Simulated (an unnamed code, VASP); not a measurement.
# GeMo17S36 in VASP and in the unnamed code

```
CELL_PARAMETERS angstrom
9.50700 0.00000 0.00000
-4.75350 8.23330 0.00000
0.00000 0.00000 12.32400
ATOMIC_POSITIONS crystal
Ge 0.11111 0.22222 0.25000
Mo 0.11111 0.55556 0.25000
Mo 0.11111 0.88889 0.25000
Mo 0.44444 0.22222 0.25000
Mo 0.44444 0.55556 0.25000
Mo 0.44444 0.88889 0.25000
Mo 0.77778 0.22222 0.25000
Mo 0.77778 0.55556 0.25000
Mo 0.77778 0.88889 0.25000
Mo 0.22222 0.11111 0.75000
Mo 0.22222 0.44444 0.75000
Mo 0.22222 0.77778 0.75000
Mo 0.55556 0.11111 0.75000
Mo 0.55556 0.44444 0.75000
Mo 0.55556 0.77778 0.75000
Mo 0.88889 0.11111 0.75000
Mo 0.88889 0.44444 0.75000
Mo 0.88889 0.77778 0.75000
S 0.11111 0.22222 0.62300
S 0.11111 0.55556 0.62300
S 0.11111 0.88889 0.62300
S 0.44444 0.22222 0.62300
S 0.44444 0.55556 0.62300
S 0.44444 0.88889 0.62300
S 0.77778 0.22222 0.62300
S 0.77778 0.55556 0.62300
S 0.77778 0.88889 0.62300
S 0.22222 0.11111 0.12300
S 0.22222 0.44444 0.12300
S 0.22222 0.77778 0.12300
S 0.55556 0.11111 0.12300
S 0.55556 0.44444 0.12300
S 0.55556 0.77778 0.12300
S 0.88889 0.11111 0.12300
S 0.88889 0.44444 0.12300
S 0.88889 0.77778 0.12300
S 0.11111 0.22222 0.87700
S 0.11111 0.55556 0.87700
S 0.11111 0.88889 0.87700
S 0.44444 0.22222 0.87700
S 0.44444 0.55556 0.87700
S 0.44444 0.88889 0.87700
S 0.77778 0.22222 0.87700
S 0.77778 0.55556 0.87700
S 0.77778 0.88889 0.87700
S 0.22222 0.11111 0.37700
S 0.22222 0.44444 0.37700
S 0.22222 0.77778 0.37700
S 0.55556 0.11111 0.37700
S 0.55556 0.44444 0.37700
S 0.55556 0.77778 0.37700
S 0.88889 0.11111 0.37700
S 0.88889 0.44444 0.37700
S 0.88889 0.77778 0.37700
```

Alike in both runs: task electric field gradients; functional PBE; k mesh 3 × 3 × 2; occupations fermi-dirac, width 0.01 eV; no spin polarisation.

|  | VASP | unnamed code |
| --- | --- | --- |
| version | VASP 6.6.1 | unnamed code |
| potentials or method | VASP PAW PBE potentials, release 64 (Ge_d, Mo_sv, S) | plane-wave PAW, scalar-relativistic |
| plane-wave cutoff (eV) | 520 | 420 |
| valence electrons in the cell | 468 | 468 |

|  | VASP | unnamed code | unnamed code less VASP |
| --- | --- | --- | --- |
| pressure (GPa) | 2.8 | 2.9 | +0.12 |
| traceless stress, the component that is largest in VASP (GPa) | -1.16 | -1.14 | +0.014 |
| rms of the force components (eV/Å) | 0.221 | 0.220 | -0.0011 |
| size of Vzz on the site where it differs most (V/Å²) | 36.8 | 42.2 | +5.36 |

Atom by atom the forces differ by 0.004 eV/Å (rms over components). The functional is the same, so the differences come from potentials, cutoffs and numerics.

Run times:

|  | VASP | unnamed code |
| --- | --- | --- |
| wall time | not given | 87 s |
| run on | 1 MPI rank | 4 threads |
| processor | AMD EPYC 7R13 (Zen 3) | Arm Neoverse V2 |
| GPUs | 1 NVIDIA H100 GPU | none |
| launch command | `mpirun -np 1 vasp_std > vasp.out` | `dft run input.yaml --threads 4 --pin off --max-ram 8192MiB --backend cpu --events-out ev --progress --plain --runs-dir out` |

Each time is that of a single run on a host shared with other jobs, which can slow it. A run may also have computed things that aren't shown. The unnamed code was a development build.
